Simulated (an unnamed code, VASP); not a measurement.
**MgSe in VASP and in the unnamed code**

```xyz
2
Lattice="0.0000 2.8089 2.8089 2.8089 0.0000 2.8089 2.8089 2.8089 0.0000" Properties=species:S:1:pos:R:3 pbc="T T T"
Mg    0.0000    0.0000    0.0000
Se    2.8089    2.8089    2.8089
```

Alike in both runs: task single point; functional BLYP; k mesh 8 × 8 × 8; occupations gaussian, width 0.05 eV; no spin polarisation.

|  | VASP | unnamed code |
| --- | --- | --- |
| version | VASP 6.6.1 | unnamed code |
| potentials or method | VASP PAW PBE potentials, release 64 (Mg, Se) | scalar-relativistic, plane waves, PAW |
| plane-wave cutoff (eV) | 600 | 420 |
| valence electrons in the cell | 8 | 26 |

VASP gave:

* gap on the k mesh at the Fermi level (eV): 1.69
* least direct gap on the mesh (eV): 2.18
* pressure (GPa): -1.1

Question: What did the unnamed code give for the same quantities?

Answer: gap on the k mesh at the Fermi level (eV): 1.71; least direct gap on the mesh (eV): 2.16; pressure (GPa): -1.1.

VASP's potentials were made for PBE, not for BLYP. VASP's potentials hold 8 valence electrons a cell and the unnamed code's 26, so a difference there can come from the potentials and not from the codes.

How long it took:

- unnamed code: 0.51 s of wall time on 4 threads of an Arm Neoverse V1, started by `dft run input.yaml --threads 4 --pin off --max-ram 8192MiB --backend cpu --events-out ev --progress --plain --runs-dir out`.

Each time is that of a single run on a shared host, so it is rough. A run may also have computed things that aren't shown. The unnamed code was a development build. These times show the scale of the cost.
